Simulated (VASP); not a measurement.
# TlBr in VASP: notebook

Runs on TlBr. Level: PBE. Tasks: single point.

All numbers are computed with VASP 6.6.1; they aren't measurements. Logs are shortened: lines on timing, memory, paths and dates and some standing lists are left out, and cuts for length are marked.

### 1 The cell of the first run

The cell holds layers a few Å apart, 4 atoms: a = 3.980 Å, b = 3.980 Å, c = 9.960 Å, α = 90.00°, β = 90.00°, γ = 90.00°.

### 2 Single point, PBE

Input file INCAR:

```
SYSTEM = TlBr
PREC = Accurate
ENCUT = 400
EDIFF = 1E-6
ISMEAR = 1
SIGMA = 0.0634
LREAL = .False.
LASPH = .True.
NELM = 120
ALGO = Normal
ISIF = 2
LWAVE = .False.
LCHARG = .True.
GGA = PE
LELF = .True.
LVHAR = .True.
NBANDS = 28
GGA_COMPAT = .False.
NELMDL = -8
```

Input file KPOINTS:

```
regular mesh
0
Gamma
  4 4 2
  0 0 0
```

Input file POSCAR:

```
TlBr
1.0
    3.9800000000      0.0000000000      0.0000000000
    0.0000000000      3.9800000000      0.0000000000
    0.0000000000      0.0000000000      9.9600000000
Tl Br
2 2
Direct
    0.0000000000      0.0000000000      0.0000000000
    0.0000000000      0.0000000000      0.3995983936
    0.5000000000      0.5000000000      0.1997991968
    0.5000000000      0.5000000000      0.5993975904
```

Potentials or basis: VASP PAW PBE potentials, release 64 (Tl_d, Br).

Started as:

```console
$ cat potpaw_PBE.64/Tl_d/POTCAR potpaw_PBE.64/Br/POTCAR > POTCAR
$ mpirun -np 1 vasp_std > vasp.out
```

OUTCAR:

```text
SYSTEM = TlBr
   PREC = Accurate
   ENCUT = 400
   EDIFF = 1E-6
   ISMEAR = 1
   LREAL = .False.
   LASPH = .True.
   NELM = 120
   ISIF = 2
   GGA = PE
   NELMDL = -8

 ion  position               nearest neighbor table
   1  0.000  0.000  0.000-   3 3.45   3 3.45   3 3.45   3 3.45   2 3.98
   2  0.000  0.000  0.400-   3 3.45   4 3.45   3 3.45   4 3.45   3 3.45   4 3.45   3 3.45   4 3.45
                             1 3.98
   3  0.500  0.500  0.200-   1 3.45   2 3.45   1 3.45   2 3.45   1 3.45   2 3.45   1 3.45   2 3.45

   4  0.500  0.500  0.599-   2 3.45   2 3.45   2 3.45   2 3.45

  LATTYP: Found a simple tetragonal cell.
 ALAT       =     3.9800000000
 C/A-ratio  =     2.5025125628

  Lattice vectors:

 A1 = (   3.9800000000,   0.0000000000,   0.0000000000)
 A2 = (   0.0000000000,   3.9800000000,   0.0000000000)
 A3 = (   0.0000000000,   0.0000000000,   9.9600000000)

Analysis of symmetry for initial positions (statically):
=====================================================================
 Subroutine PRICEL returns:
 Original cell was already a primitive cell.

 Routine SETGRP: Setting up the symmetry group for a
 simple tetragonal supercell.

 Subroutine GETGRP returns: Found  8 space group operations
 (whereof  8 operations were pure point group operations)
 out of a pool of 16 trial point group operations.

The static configuration has the point symmetry C_4v.

Analysis of symmetry for dynamics (positions and initial velocities):
=====================================================================
 Subroutine PRICEL returns:
 Original cell was already a primitive cell.

 Routine SETGRP: Setting up the symmetry group for a
 simple tetragonal supercell.

 Subroutine GETGRP returns: Found  8 space group operations
 (whereof  8 operations were pure point group operations)
 out of a pool of 16 trial point group operations.

The dynamic configuration has the point symmetry C_4v.

 Subroutine INISYM returns: Found  8 space group operations
 (whereof  8 operations are pure point group operations),
 and found     1 'primitive' translations

----------------------------------------------------------------------------------------

                                     Primitive cell

  volume of cell :     157.7704

  direct lattice vectors                    reciprocal lattice vectors
     3.980000000  0.000000000  0.000000000     0.251256281  0.000000000  0.000000000
     0.000000000  3.980000000  0.000000000     0.000000000  0.251256281  0.000000000
     0.000000000  0.000000000  9.960000000     0.000000000  0.000000000  0.100401606

  length of vectors
     3.980000000  3.980000000  9.960000000     0.251256281  0.251256281  0.100401606

  position of ions in fractional coordinates (direct lattice)
     0.000000000  0.000000000  0.000000000
     0.000000000  0.000000000  0.399598394
     0.500000000  0.500000000  0.199799197
     0.500000000  0.500000000  0.599397590

  ion indices of the primitive-cell ions
   primitive index   ion index
                 1           1
                 2           2
                 3           3
                 4           4

----------------------------------------------------------------------------------------

 KPOINTS: regular mesh

Automatic generation of k-mesh.
 Grid dimensions read from file:
 generate k-points for:    4    4    2

 Generating k-lattice:

  Cartesian coordinates                     Fractional coordinates (reciprocal lattice)
     0.062814070  0.000000000  0.000000000     0.250000000  0.000000000  0.000000000
     0.000000000  0.062814070  0.000000000     0.000000000  0.250000000  0.000000000
     0.000000000  0.000000000  0.050200803     0.000000000  0.000000000  0.500000000

  Length of vectors
     0.062814070  0.062814070  0.050200803

  Shift w.r.t. Gamma in fractional coordinates (k-lattice)
     0.000000000  0.000000000  0.000000000

 Subroutine IBZKPT returns following result:
 ===========================================

 Found     12 irreducible k-points:

 Following reciprocal coordinates:
            Coordinates               Weight
  0.000000  0.000000  0.000000      1.000000
  0.250000  0.000000  0.000000      4.000000
  0.500000  0.000000  0.000000      2.000000
  0.250000  0.250000  0.000000      4.000000
  0.500000  0.250000  0.000000      4.000000
  0.500000  0.500000  0.000000      1.000000
  0.000000  0.000000  0.500000      1.000000
  0.250000  0.000000  0.500000      4.000000
  0.500000  0.000000  0.500000      2.000000
  0.250000  0.250000  0.500000      4.000000
  0.500000  0.250000  0.500000      4.000000
  0.500000  0.500000  0.500000      1.000000
   k-points           NKPTS =     12   k-points in BZ     NKDIM =     12   number of bands    NBANDS=     28
   number of dos      NEDOS =    301   number of ions     NIONS =      4
   total plane-waves  NPLWV =  54880
   dimension x,y,z NGX =    28 NGY =   28 NGZ =   70
   dimension x,y,z NGXF=    56 NGYF=   56 NGZF=  140
   ions per type =               2   2
   NGX,Y,Z   is equivalent  to a cutoff of  11.70, 11.70, 11.68 a.u.
   NGXF,Y,Z  is equivalent  to a cutoff of  23.39, 23.39, 23.37 a.u.
 SYSTEM =  TlBr
   PREC   = accura    normal or accurate (medium, high low for compatibility)
   ISTART =      0    job   : 0-new  1-cont  2-samecut
   ICHARG =      2    charge: 1-file 2-atom 10-const
   ISPIN  =      1    spin polarized calculation?
   LNONCOLLINEAR =      F non collinear calculations
   LSORBIT =      F    spin-orbit coupling
   LASPH  =      T    aspherical Exc in radial PAW
   ENCUT  =  400.0 eV  29.40 Ry    5.42 a.u.   6.49  6.49 16.24*2*pi/ulx,y,z
   NELM   =    120;   NELMIN=  2; NELMDL= -8     # of ELM steps
   EDIFF  = 0.1E-05   stopping-criterion for ELM
   LREAL  =      F    real-space projection
   EDIFFG = 0.1E-04   stopping-criterion for IOM
   NSW    =      0    number of steps for IOM
   IBRION =     -1    ionic relax: 0-MD 1-quasi-New 2-CG
   NFREE  =      0    steps in history (QN), initial steepest desc. (CG)
   ISIF   =      2    stress and relaxation
   ISYM   =      2    0-nonsym 1-usesym 2-fastsym
   POTIM  = 0.5000    time-step for ionic-motion
   TEBEG  =    0.0;   TEEND  =   0.0 temperature during run
   PSTRESS=    0.0 pullay stress
   NELECT =      40.0000    total number of electrons
   NUPDOWN=      -1.0000    fix difference up-down
   EMIN   =  10.00;   EMAX   =-10.00  energy-range for DOS
   EFERMI =   0.00;   METHOD = LEGACY
   ISMEAR =     1;   SIGMA  =   0.06  broadening in eV -4-tet -1-fermi 0-gaus
   EFERMI_NEDOS =   21; number of points for ismear=-14 and -15
   IALGO  =     38    algorithm
   IMIX   =      4    mixing-type and parameters
     AMIX     =   0.40;   BMIX     =  1.00
     AMIX_MAG =   1.60;   BMIX_MAG =  1.00
  volume/ion in A,a.u.               =      39.44       266.17
  Fermi-wavevector in a.u.,A,eV,Ry     =   1.036143  1.958026 14.607108  1.073592
  Thomas-Fermi vector in A             =   2.170520
   LORBIT       =      0    0 simple, 1 ext, 2 COOP (PROOUT), +10 PAW based schemes
   GGA     = PE    functional components
   LHFCALC =     F    Hartree Fock is set to
   AEXX    =    0.0000 exact exchange contribution
   IVDW    =     0    specifies the selected vdW correction
   LEPSILON=     F    determine dielectric tensor
   LRPA    =     F    only Hartree local field effects (RPA)
 non-spin polarized calculation
 Methfessel and Paxton  Order N= 1 SIGMA  =   0.06
  energy-cutoff  :      400.00
  volume of cell :      157.77
 maximum number of plane-waves:      2913
 NGX is ok and might be reduce to    28
   NGX = 13   NGY = 13   NGZ = 33

 number of electron      40.0000001 magnetization

 Free energy of the ion-electron system (eV)
  ---------------------------------------------------
  ext. energy  EPLUGINS =         0.00000000
  ---------------------------------------------------
  free energy    TOTEN  =       -10.38238776 eV

  energy without entropy =      -10.38286440  energy(sigma->0) =      -10.38254664

 E-fermi :   1.5308     XC(G=0):  -7.8031

 val. band max:        1.4776133130   @ k =   0.5000   0.0000   0.0000
 cond. band min:       1.9627401346   @ k =   0.5000   0.0000   0.0000
 fundamental gap:      0.4851268216
 Fermi energy:         1.5308302453

 k-point     1 :       0.0000    0.0000    0.0000
  band No.  band energies     occupation
      1     -13.4085      2.00000
      2     -11.4270      2.00000
      3     -10.5620      2.00000
      4     -10.4476      2.00000
      5     -10.3907      2.00000
      6     -10.3817      2.00000
[... 20 lines left out ...]
     27       7.8227      0.00000
     28       8.0368      0.00000

 k-point     2 :       0.2500    0.0000    0.0000
  band No.  band energies     occupation
      1     -13.3226      2.00000
      2     -11.3531      2.00000
      3     -10.5216      2.00000
      4     -10.4145      2.00000
      5     -10.4132      2.00000
      6     -10.3927      2.00000
[... 20 lines left out ...]
     27       8.3910      0.00000
     28       8.8203      0.00000

 k-point     3 :       0.5000    0.0000    0.0000
  band No.  band energies     occupation
      1     -13.2332      2.00000
      2     -11.2762      2.00000
      3     -10.4996      2.00000
      4     -10.4378      2.00000
      5     -10.4018      2.00000
      6     -10.3746      2.00000
[... 20 lines left out ...]
     27       7.8879      0.00000
     28       9.4967      0.00000

 k-point     4 :       0.2500    0.2500    0.0000
  band No.  band energies     occupation
      1     -13.2437      2.00000
      2     -11.2829      2.00000
      3     -10.4573      2.00000
      4     -10.4363      2.00000
      5     -10.4056      2.00000
      6     -10.4007      2.00000
[... 206 lines left out ...]
     27       9.3087      0.00000
     28       9.5252      0.00000

 k-point    11 :       0.5000    0.2500    0.5000
  band No.  band energies     occupation
      1     -13.1617      2.00000
      2     -11.2105      2.00000
      3     -10.4584      2.00000
      4     -10.4241      2.00000
      5     -10.4098      2.00000
      6     -10.4026      2.00000
[... 20 lines left out ...]
     27       8.2072      0.00000
     28       9.3385      0.00000

 k-point    12 :       0.5000    0.5000    0.5000
  band No.  band energies     occupation
      1     -13.0875      2.00000
      2     -11.1425      2.00000
      3     -10.4660      2.00000
      4     -10.4304      2.00000
      5     -10.4304      2.00000
      6     -10.3601      2.00000
[... 20 lines left out ...]
     27       7.5431      0.00000
     28       9.8842      0.00000

------------------------ aborting loop because EDIFF is reached ----------------------------------------

  FORCE on cell =-STRESS in cart. coord.  units (eV):
  Direction    XX          YY          ZZ          XY          YZ          ZX
  --------------------------------------------------------------------------------------
  -------------------------------------------------------------------------------------
  Total        0.4021314      0.4021314     -2.6081189      0.0000000     -0.0000000      0.0000000
  in kB        4.0836935      4.0836935    -26.4857633      0.0000000     -0.0000000      0.0000000
  external PRESSURE =      -6.1061255 kB  Pullay stress =       0.0000000 kB

 VOLUME and BASIS-vectors are now :
 -----------------------------------------------------------------------------
  energy-cutoff  :      400.00
  volume of cell :      157.77
      direct lattice vectors                 reciprocal lattice vectors
     3.980000000  0.000000000  0.000000000     0.251256281  0.000000000  0.000000000
     0.000000000  3.980000000  0.000000000     0.000000000  0.251256281  0.000000000
     0.000000000  0.000000000  9.960000000     0.000000000  0.000000000  0.100401606

 POSITION                                       TOTAL-FORCE (eV/Angst)
 -----------------------------------------------------------------------------------
      0.00000      0.00000      0.00000        -0.000000     -0.000000      0.211141
      0.00000      0.00000      3.98000         0.000000     -0.000000      1.069512
      1.99000      1.99000      1.99000         0.000000      0.000000     -0.999486
      1.99000      1.99000      5.97000         0.000000      0.000000     -0.281167
 -----------------------------------------------------------------------------------
    total drift:                               -0.000000      0.000000      0.000022

  FREE ENERGIE OF THE ION-ELECTRON SYSTEM (eV)
  ---------------------------------------------------
  free  energy   TOTEN  =       -10.3823877588 eV

  energy  without entropy=      -10.3828644049  energy(sigma->0) =      -10.38254664
```

Run time: 1.8 min. Hardware: 1 thread of Intel Xeon 8259CL, shared host; peak memory 0.22 GiB.

Results:

```
Free energy            : -10.3824 eV
Largest force          : 1.070 eV/Å
Band gap on the k mesh : 0.49 eV
```

Forces in eV/Å, atoms in the order of the input:
```
Tl   0.000  0.000  0.211
Tl   0.000  0.000  1.070
Br   0.000  0.000 -0.999
Br   0.000  0.000 -0.281
```

Caveat: spin-orbit coupling is left out, which moves the levels of the heavy elements.

### 3 Single point, PBE

This run uses another cell than the first one.

Input file INCAR:

```
PREC = Accurate
ENCUT = 400
EDIFF = 1E-6
ISMEAR = 1
SIGMA = 0.1
LREAL = F
LASPH = T
NELM = 120
ALGO = Normal
ISIF = 2
LWAVE = F
LCHARG = F
GGA = PE
NBANDS = 28
GGA_COMPAT = F
NELMDL = -8
```

Input file KPOINTS:

```
Automatic mesh
0
Gamma
  4 4 2
```

Input file POSCAR:

```
TlBr
1.0
    3.9800000000      0.0000000000      0.0000000000
    0.0000000000      3.9800000000      0.0000000000
    0.0000000000      0.0000000000     11.9600000000
Tl Br
2 2
Direct
    0.0000000000      0.0000000000      0.0000000000
    0.0000000000      0.0000000000      0.3327759197
    0.5000000000      0.5000000000      0.1663879599
    0.5000000000      0.5000000000      0.4991638796
```

Potentials or basis: VASP PAW PBE potentials, release 64 (Tl_d, Br).

Started as:

```console
$ cat potpaw_PBE.64/Tl_d/POTCAR potpaw_PBE.64/Br/POTCAR > POTCAR
$ mpirun -np 1 vasp_std > vasp.out
```

Run time: 93 s. Hardware: 1 thread of Intel Xeon 8259CL, shared host; peak memory 0.24 GiB.

It converged, with:

```yaml
Free_energy: -10.0220 eV
Largest_force: 1.229 eV/Å
Band_gap_on_the_k_mesh: 0.06 eV
```

Forces in eV/Å, atoms in the order of the input:
```
Tl   0.000  0.000  0.576
Tl   0.000  0.000  1.229
Br   0.000  0.000 -1.164
Br   0.000  0.000 -0.641
```

Levels at points of the mesh, in eV from the valence-band top:
| k point | band 16 | band 17 | band 18 | band 19 | band 20 | band 21 | band 22 | band 23 | band 24 | band 25 |
| --- | --- | --- | --- | --- | --- | --- | --- | --- | --- | --- |
| (0.00, 0.00, 0.00) | -2.70 | -2.38 | -0.76 | -0.24 | -0.24 | 0.61 | 3.68 | 3.94 | 3.94 | 4.95 |
| (0.50, 0.00, 0.00) | -3.05 | -2.39 | -1.26 | -0.89 | 0.00 | 0.06 | 2.23 | 3.06 | 4.37 | 4.81 |
| (0.50, 0.50, 0.00) | -3.62 | -3.04 | -1.56 | -1.56 | -0.67 | 0.48 | 0.48 | 1.70 | 3.20 | 3.20 |
| (0.00, 0.00, 0.50) | -2.70 | -2.37 | -0.83 | -0.24 | -0.24 | 0.76 | 3.25 | 3.94 | 3.94 | 5.57 |
| (0.50, 0.00, 0.50) | -3.04 | -2.39 | -1.29 | -0.90 | 0.00 | 0.10 | 2.23 | 2.97 | 4.37 | 4.88 |
| (0.50, 0.50, 0.50) | -3.62 | -3.04 | -1.56 | -1.56 | -0.68 | 0.49 | 0.49 | 1.71 | 3.18 | 3.18 |

Caveat: spin-orbit coupling is left out, which moves the levels of the heavy elements.
